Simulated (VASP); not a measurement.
# BeCdS4 (C222) in VASP: notebook

The runs below take BeCdS4 through relaxation of cell and atoms, single point, with PBE.

All numbers are computed with VASP 6.6.1; they aren't measurements. Logs are shortened: lines on timing, memory, paths and dates and some standing lists are left out, and cuts for length are marked.

**1. The cell of the first run**

It takes space group C222 (No. 21, orthorhombic). The conventional cell has a = 6.346 Å, b = 6.635 Å, c = 4.833 Å, α = 90.00°, β = 90.00°, γ = 90.00°. Within 1.9 Å of Be (site symmetry 222) lie 4 S at 1.39 Å. Within 4.6 Å of Cd (site symmetry 222) lie 24 S at 2.99 to 4.47 Å and 8 Be at 3.99 to 4.10 Å and 4 Cd at 4.59 Å. S (site symmetry 1) has 1 Be at 1.39 Å within 1.9 Å.

The cell was generated, and may not be a known phase.

**2. Relaxation of cell and atoms, PBE**

Contents of INCAR:

```
SYSTEM = BeCdS4
PREC     = Accurate       ! precision mode
ENCUT    = 630            ! plane-wave cutoff, eV
EDIFF    = 1E-7           ! SCF threshold, eV
ISMEAR   = 0              ! smearing method
SIGMA    = 0.2            ! smearing width, eV
LREAL    = .FALSE.        ! projectors in reciprocal space
LASPH    = .TRUE.         ! aspherical terms in the spheres
NELM     = 120            ! most SCF steps
ALGO     = Normal         ! electronic algorithm
ISIF     = 3              ! what is computed and relaxed
LWAVE    = .FALSE.        ! write WAVECAR
LCHARG   = .FALSE.        ! write CHGCAR
GGA      = PE             ! functional
IBRION   = 2              ! ionic algorithm
NSW      = 36             ! ionic steps
EDIFFG   = -0.08          ! ionic threshold
GGA_COMPAT= .FALSE.      
NELMIN   = 4
```

Contents of KPOINTS:

```
Automatic mesh
0
G
  4 4 4
  0 0 0
```

Contents of POSCAR:

```
BeCdS4
1.0
    3.1730426000     -3.3174092400      0.0000000000
    3.1730426000      3.3174092400      0.0000000000
    0.0000000000      0.0000000000      4.8325814900
Be Cd S
1 1 4
Direct
    0.5000000000      0.5000000000      0.5000000000
    0.0000000000      0.0000000000      0.0000000000
    0.7410000000      0.5009999900      0.6729999800
    0.2590000000      0.4990000100      0.6729999800
    0.4990000100      0.2590000000      0.3270000200
    0.5009999900      0.7410000000      0.3270000200
```

Potentials or basis: VASP PAW PBE potentials, release 64 (Be, Cd_sv_GW, S).

On the command line:

```console
cat potpaw_PBE.64/Be/POTCAR potpaw_PBE.64/Cd_sv_GW/POTCAR potpaw_PBE.64/S/POTCAR > POTCAR
mpirun -np 1 vasp_std > vasp.out
```

OUTCAR:

```text
SYSTEM = BeCdS4
   PREC = Accurate
   ENCUT = 630
   EDIFF = 1E-7
   ISMEAR = 0
   LREAL = .FALSE.
   LASPH = .TRUE.
   NELM = 120
   ISIF = 3
   GGA = PE
   IBRION = 2
   NSW = 36
   EDIFFG = -0.08
   NELMIN = 4

 ion  position               nearest neighbor table
   1  0.500  0.500  0.500-   3 1.39   4 1.39   5 1.39   6 1.39
   2  0.000  0.000  0.000-
   3  0.741  0.501  0.673-   1 1.39   4 2.21   5 2.27   6 2.31   4 2.38
   4  0.259  0.499  0.673-   1 1.39   3 2.21   6 2.27   5 2.31   3 2.38
   5  0.499  0.259  0.327-   1 1.39   6 2.21   3 2.27   4 2.31   6 2.38
   6  0.501  0.741  0.327-   1 1.39   5 2.21   4 2.27   3 2.31   5 2.38

  LATTYP: Found a base centered orthorhombic cell.
 ALAT       =     6.3460852000
 B/A-ratio  =     1.0454978575
 C/A-ratio  =     0.7615059265

  Lattice vectors:

 A1 = (   3.1730426000,  -3.3174092400,   0.0000000000)
 A2 = (   3.1730426000,   3.3174092400,   0.0000000000)
 A3 = (   0.0000000000,   0.0000000000,   4.8325814900)

Analysis of symmetry for initial positions (statically):
=====================================================================
 Subroutine PRICEL returns:
 Original cell was already a primitive cell.

 Routine SETGRP: Setting up the symmetry group for a
 base centered orthorhombic supercell.

 Subroutine GETGRP returns: Found  4 space group operations
 (whereof  4 operations were pure point group operations)
 out of a pool of  8 trial point group operations.

The static configuration has the point symmetry D_2 .

Analysis of symmetry for dynamics (positions and initial velocities):
=====================================================================
 Subroutine PRICEL returns:
 Original cell was already a primitive cell.

 Routine SETGRP: Setting up the symmetry group for a
 base centered orthorhombic supercell.

 Subroutine GETGRP returns: Found  4 space group operations
 (whereof  4 operations were pure point group operations)
 out of a pool of  8 trial point group operations.

The dynamic configuration has the point symmetry D_2 .

 Subroutine INISYM returns: Found  4 space group operations
 (whereof  4 operations are pure point group operations),
 and found     1 'primitive' translations

----------------------------------------------------------------------------------------

                                     Primitive cell

  volume of cell :     101.7382

  direct lattice vectors                    reciprocal lattice vectors
     3.173042600 -3.317409240  0.000000000     0.157577462 -0.150720024  0.000000000
     3.173042600  3.317409240  0.000000000     0.157577462  0.150720024  0.000000000
     0.000000000  0.000000000  4.832581490     0.000000000  0.000000000  0.206928740

  length of vectors
     4.590577677  4.590577677  4.832581490     0.218053164  0.218053164  0.206928740

  position of ions in fractional coordinates (direct lattice)
     0.500000000  0.500000000  0.500000000
     0.000000000  0.000000000  0.000000000
     0.741000000  0.500999990  0.672999980
     0.259000000  0.499000010  0.672999980
     0.499000010  0.259000000  0.327000020
     0.500999990  0.741000000  0.327000020

  ion indices of the primitive-cell ions
   primitive index   ion index
                 1           1
                 2           2
                 3           3
                 4           4
                 5           5
                 6           6

----------------------------------------------------------------------------------------

 KPOINTS: Automatic mesh

Automatic generation of k-mesh.
 Grid dimensions read from file:
 generate k-points for:    4    4    4

 Generating k-lattice:

  Cartesian coordinates                     Fractional coordinates (reciprocal lattice)
     0.039394366 -0.037680006  0.000000000     0.250000000  0.000000000  0.000000000
     0.039394366  0.037680006  0.000000000     0.000000000  0.250000000  0.000000000
     0.000000000  0.000000000  0.051732185     0.000000000  0.000000000  0.250000000

  Length of vectors
     0.054513291  0.054513291  0.051732185

  Shift w.r.t. Gamma in fractional coordinates (k-lattice)
     0.000000000  0.000000000  0.000000000

 Subroutine IBZKPT returns following result:
 ===========================================

 Found     21 irreducible k-points:

 Following reciprocal coordinates:
            Coordinates               Weight
  0.000000  0.000000  0.000000      1.000000
  0.250000  0.000000  0.000000      4.000000
  0.500000  0.000000  0.000000      2.000000
  0.250000  0.250000  0.000000      2.000000
  0.500000  0.250000  0.000000      4.000000
 -0.250000  0.250000  0.000000      2.000000
[... 13 lines left out ...]
 -0.250000  0.250000  0.500000      2.000000
  0.500000  0.500000  0.500000      1.000000
   k-points           NKPTS =     21   k-points in BZ     NKDIM =     21   number of bands    NBANDS=     27
   number of dos      NEDOS =    301   number of ions     NIONS =      6
   total plane-waves  NPLWV =  64000
   dimension x,y,z NGX =    40 NGY =   40 NGZ =   40
   dimension x,y,z NGXF=    80 NGYF=   80 NGZF=   80
   ions per type =               1   1   4
   NGX,Y,Z   is equivalent  to a cutoff of  14.49, 14.49, 13.76 a.u.
   NGXF,Y,Z  is equivalent  to a cutoff of  28.97, 28.97, 27.52 a.u.
 SYSTEM =  BeCdS4
   PREC   = accura    normal or accurate (medium, high low for compatibility)
   ISTART =      0    job   : 0-new  1-cont  2-samecut
   ICHARG =      2    charge: 1-file 2-atom 10-const
   ISPIN  =      1    spin polarized calculation?
   LNONCOLLINEAR =      F non collinear calculations
   LSORBIT =      F    spin-orbit coupling
   LASPH  =      T    aspherical Exc in radial PAW
   ENCUT  =  630.0 eV  46.30 Ry    6.80 a.u.   9.39  9.39  9.89*2*pi/ulx,y,z
   NELM   =    120;   NELMIN=  4; NELMDL= -5     # of ELM steps
   EDIFF  = 0.1E-06   stopping-criterion for ELM
   LREAL  =      F    real-space projection
   EDIFFG = -.8E-01   stopping-criterion for IOM
   NSW    =     36    number of steps for IOM
   IBRION =      2    ionic relax: 0-MD 1-quasi-New 2-CG
   NFREE  =      1    steps in history (QN), initial steepest desc. (CG)
   ISIF   =      3    stress and relaxation
   ISYM   =      2    0-nonsym 1-usesym 2-fastsym
   POTIM  = 0.5000    time-step for ionic-motion
   TEBEG  =    0.0;   TEEND  =   0.0 temperature during run
   PSTRESS=    0.0 pullay stress
   NELECT =      46.0000    total number of electrons
   NUPDOWN=      -1.0000    fix difference up-down
   EMIN   =  10.00;   EMAX   =-10.00  energy-range for DOS
   EFERMI =   0.00;   METHOD = LEGACY
   ISMEAR =     0;   SIGMA  =   0.20  broadening in eV -4-tet -1-fermi 0-gaus
   EFERMI_NEDOS =   21; number of points for ismear=-14 and -15
   IALGO  =     38    algorithm
   IMIX   =      4    mixing-type and parameters
     AMIX     =   0.40;   BMIX     =  1.00
     AMIX_MAG =   1.60;   BMIX_MAG =  1.00
  volume/ion in A,a.u.               =      16.96       114.43
  Fermi-wavevector in a.u.,A,eV,Ry     =   1.256510  2.374460 21.481126  1.578818
  Thomas-Fermi vector in A             =   2.390215
   LORBIT       =      0    0 simple, 1 ext, 2 COOP (PROOUT), +10 PAW based schemes
   GGA     = PE    functional components
   LHFCALC =     F    Hartree Fock is set to
   AEXX    =    0.0000 exact exchange contribution
   IVDW    =     0    specifies the selected vdW correction
   LEPSILON=     F    determine dielectric tensor
   LRPA    =     F    only Hartree local field effects (RPA)
 conjugate gradient relaxation of ions
 non-spin polarized calculation
 Gauss-broadening in eV      SIGMA  =   0.20
  energy-cutoff  :      630.00
  volume of cell :      101.74
 maximum number of plane-waves:      3678
 NGX is ok and might be reduce to    40

--------------------------------------- Ionic step        1  -------------------------------------------

 number of electron      45.9999998 magnetization

 Free energy of the ion-electron system (eV)
  ---------------------------------------------------
  ext. energy  EPLUGINS =         0.00000000
  ---------------------------------------------------
  free energy    TOTEN  =         2.94072530 eV

  energy without entropy =        2.98461262  energy(sigma->0) =        2.96266896

------------------------ aborting loop because EDIFF is reached ----------------------------------------

  FORCE on cell =-STRESS in cart. coord.  units (eV):
  Direction    XX          YY          ZZ          XY          YZ          ZX
  --------------------------------------------------------------------------------------
  -------------------------------------------------------------------------------------
  Total       44.4061506     48.9145404     62.6273813      0.0000000      0.0000000      0.0000000
  in kB      699.3097366    770.3080293    986.2583666      0.0000000      0.0000000      0.0000000
  external PRESSURE =     818.6253775 kB  Pullay stress =       0.0000000 kB
[... 25 lines left out ...]
  energy  without entropy=        2.9846126167  energy(sigma->0) =        2.96266896

--------------------------------------- Ionic step        2  -------------------------------------------

 number of electron      45.9999994 magnetization

 E-fermi :  -0.2388     XC(G=0):  -5.2253

 val. band max:       -0.7728243278   @ k =   0.0000   0.0000   0.0000
 cond. band min:       0.3072315513   @ k =   0.5000   0.5000   0.0000
 fundamental gap:      1.0800558791
 Fermi energy:        -0.2388418704

 k-point     1 :       0.0000    0.0000    0.0000
  band No.  band energies     occupation
      1    -102.2612      2.00000
      2     -63.3156      2.00000
      3     -63.2737      2.00000
      4     -63.1354      2.00000
      5     -12.5842      2.00000
      6     -12.5610      2.00000
[... 692 lines left out ...]
  FREE ENERGIE OF THE ION-ELECTRON SYSTEM (eV)
  ---------------------------------------------------
  free  energy   TOTEN  =       -16.5952980811 eV

  energy  without entropy=      -16.5356295312  energy(sigma->0) =      -16.56546381

 E-fermi :   5.7227     XC(G=0):  -9.7131

 val. band max:        5.7158268974   @ k =   0.2500   0.0000   0.2500
 cond. band min:       5.7367325072   @ k =   0.5000   0.2500   0.0000
 fundamental gap:      0.0209056098
 Fermi energy:         5.7226753994

 k-point     1 :       0.0000    0.0000    0.0000
  band No.  band energies     occupation
      1     -97.0961      2.00000
      2     -58.1955      2.00000
      3     -58.1596      2.00000
      4     -58.1344      2.00000
      5     -12.5830      2.00000
      6     -11.9108      2.00000
[... 619 lines left out ...]
     26       7.9647      0.00000
     27      10.6236      0.00000

[... ionic steps 4 to 23 ...]

--------------------------------------- Ionic step       24  -------------------------------------------

 number of electron      45.9999987 magnetization

------------------------ aborting loop because EDIFF is reached ----------------------------------------

  FORCE on cell =-STRESS in cart. coord.  units (eV):
  Direction    XX          YY          ZZ          XY          YZ          ZX
  --------------------------------------------------------------------------------------
  -------------------------------------------------------------------------------------
  Total       -0.2311844     -0.1079247     -0.0202436      0.0000000      0.0000000      0.0000000
  in kB       -2.6750550     -1.2488066     -0.2342410      0.0000000      0.0000000      0.0000000
  external PRESSURE =      -1.3860342 kB  Pullay stress =       0.0000000 kB
[... 65 lines left out ...]
  energy  without entropy=      -22.4928586036  energy(sigma->0) =      -22.49286577

--------------------------------------- Ionic step       26  -------------------------------------------

 number of electron      45.9999975 magnetization

 Free energy of the ion-electron system (eV)
  ---------------------------------------------------
  ext. energy  EPLUGINS =         0.00000000
  ---------------------------------------------------
  free energy    TOTEN  =       -22.49915155 eV

  energy without entropy =      -22.49912972  energy(sigma->0) =      -22.49914063

 E-fermi :   3.1820     XC(G=0):  -8.6355

 val. band max:        2.6632101593   @ k =   0.5000   0.0000   0.5000
 cond. band min:       3.6626844656   @ k =   0.5000   0.5000   0.5000
 fundamental gap:      0.9994743063
 Fermi energy:         3.1819524912

 k-point     1 :       0.0000    0.0000    0.0000
  band No.  band energies     occupation
      1     -99.3367      2.00000
      2     -60.4771      2.00000
      3     -60.3835      2.00000
      4     -60.3821      2.00000
      5     -12.1529      2.00000
      6     -11.7223      2.00000
[... 652 lines left out ...]
  FREE ENERGIE OF THE ION-ELECTRON SYSTEM (eV)
  ---------------------------------------------------
  free  energy   TOTEN  =       -22.4991515470 eV

  energy  without entropy=      -22.4991297174  energy(sigma->0) =      -22.49914063

 reached required accuracy - stopping structural energy minimisation
```

Wall time 60 min (1 thread of AMD EPYC, shared host); peak memory 0.28 GiB.

Results:

```
Free energy                           : -22.4992 eV
Relaxed volume                        : 22.93 Å³/atom
Relaxed cell                          : a = 4.936 Å, b = 4.936 Å, c = 6.314 Å, α = 90.00°, β = 90.00°, γ = 116.58°
Space group after relaxing (to 0.1 Å) : C222 (No. 21)
Pressure after relaxing               : 0.0 GPa
Largest force after relaxing          : 0.044 eV/Å
Band gap on the k mesh                : 1.00 eV (least direct gap 1.01 eV)
```

Forces on the atoms (eV/Å):
```
Be   0.000  0.000  0.000
Cd   0.000  0.000  0.000
S   -0.041 -0.014 -0.009
S    0.041  0.014 -0.009
S    0.041 -0.014  0.009
S   -0.041  0.014  0.009
```

Stress tensor (GPa, compression positive):
```
-0.13  0.00  0.00
 0.00  0.01  0.00
 0.00  0.00  0.21
```

Final structure:
```yaml
crystal:
  lattice:
    - [2.59462, -4.19949, 0.00000]
    - [2.59462, 4.19949, 0.00000]
    - [0.00000, 0.00000, 6.31439]
  atoms:
    - { symbol: Be, position: [0.50000, 0.50000, 0.50000] }
    - { symbol: Cd, position: [0.00000, 0.00000, 0.00000] }
    - { symbol: S, position: [0.82131, 0.56028, 0.73798] }
    - { symbol: S, position: [0.17869, 0.43972, 0.73798] }
    - { symbol: S, position: [0.43972, 0.17869, 0.26202] }
    - { symbol: S, position: [0.56028, 0.82131, 0.26202] }
```

Levels at points of the mesh, in eV from the valence-band top:
```tsv
k point	band 20	band 21	band 22	band 23	band 24	band 25	band 26	band 27
(0.00, 0.00, 0.00)	-1.76	-1.25	-0.89	-0.83	2.34	3.00	3.05	4.71
(0.50, 0.00, 0.00)	-1.31	-1.21	-0.91	-0.07	1.50	3.40	4.22	4.69
(0.50, 0.50, 0.00)	-2.66	-0.51	-0.27	-0.16	1.12	1.34	2.96	3.33
(0.00, 0.00, 0.50)	-1.35	-1.30	-1.17	-0.74	3.43	3.51	3.64	4.65
(0.50, 0.00, 0.50)	-1.69	-1.61	-0.07	0.00	1.44	2.35	3.80	4.25
(0.50, 0.50, 0.50)	-1.96	-1.56	-0.12	-0.01	1.00	1.63	3.95	4.37
```

Caveat: the volume moved by over 15 % at a fixed basis, so the end points are rough; the relaxation stopped at a loose force limit of 0.08 eV/Å, so its end isn't a converged minimum. A k mesh can miss the band edges.

**3. Single point, PBE**

This run uses another cell than the first one, of 22.80 Å³/atom.

Contents of INCAR:

```
SYSTEM = BeCdS4
  PREC = Accurate
  ENCUT = 630
  EDIFF = 1E-6
  ISMEAR = 0
  SIGMA = 0.02
  LREAL = .False.
  LASPH = .True.
  NELM = 120
  ALGO = Normal
  ISIF = 2
  LWAVE = .False.
  LCHARG = .True.
  GGA = PE
  LELF = .True.
  LVHAR = .True.
  NBANDS = 32
  GGA_COMPAT = .False.
```

Contents of KPOINTS:

```
regular mesh
0
Gamma
  6 6 4
  0 0 0
```

Contents of POSCAR:

```
BeCdS4
1.0
    2.5209912108     -4.2118716126      0.0000000000
    2.5209912108      4.2118716126      0.0000000000
    0.0000000000      0.0000000000      6.4428080211
Be Cd S
1 1 4
Direct
    0.5000000000      0.5000000000      0.5000000000
    0.0000000000      0.0000000000      0.0000000000
    0.8169140672      0.5569667848      0.7376517868
    0.1830859328      0.4430332152      0.7376517868
    0.4430332152      0.1830859328      0.2623482132
    0.5569667848      0.8169140672      0.2623482132
```

Potentials or basis: VASP PAW PBE potentials, release 64 (Be, Cd_sv_GW, S).

On the command line:

```console
cat potpaw_PBE.64/Be/POTCAR potpaw_PBE.64/Cd_sv_GW/POTCAR potpaw_PBE.64/S/POTCAR > POTCAR
mpirun -np 1 vasp_std > vasp.out
```

Wall time 2.7 min (1 thread of Intel Xeon Platinum 8488C (Sapphire Rapids), shared host); peak memory 0.42 GiB.

The run converged. Its results:

| Item | Value |
| --- | --- |
| Free energy | -22.6674 eV |
| Pressure | -0.2 GPa |
| Largest force | 0.102 eV/Å |
| Band gap on the k mesh | 0.77 eV (least direct gap 0.96 eV) |

Forces on the atoms (eV/Å):
```
Be   0.000  0.000  0.000
Cd   0.000  0.000  0.000
S    0.028 -0.098  0.003
S   -0.028  0.098  0.003
S   -0.028 -0.098 -0.003
S    0.028  0.098 -0.003
```

Stress tensor (GPa, compression positive):
```
-0.06  0.00  0.00
 0.00 -0.42  0.00
 0.00  0.00 -0.04
```

Levels at points of the mesh, in eV from the valence-band top:
```
           k point  band 20  band 21  band 22  band 23  band 24  band 25  band 26  band 27
(0.00, 0.00, 0.00)    -1.76    -1.25    -1.00    -0.96     2.18     2.97     3.03     4.68
(0.50, 0.00, 0.00)    -1.48    -1.41    -1.01    -0.07     1.26     3.42     4.13     4.55
(0.50, 0.50, 0.00)    -2.80    -0.64    -0.57    -0.33     0.90     1.12     2.84     3.33
(0.00, 0.00, 0.50)    -1.37    -1.34    -1.20    -0.86     3.34     3.35     3.56     4.53
(0.50, 0.00, 0.50)    -1.84    -1.78    -0.23     0.00     1.19     2.22     3.81     4.13
(0.50, 0.50, 0.50)    -2.18    -1.76    -0.26    -0.19     0.77     1.34     3.84     4.26
```

A k mesh can miss the band edges.
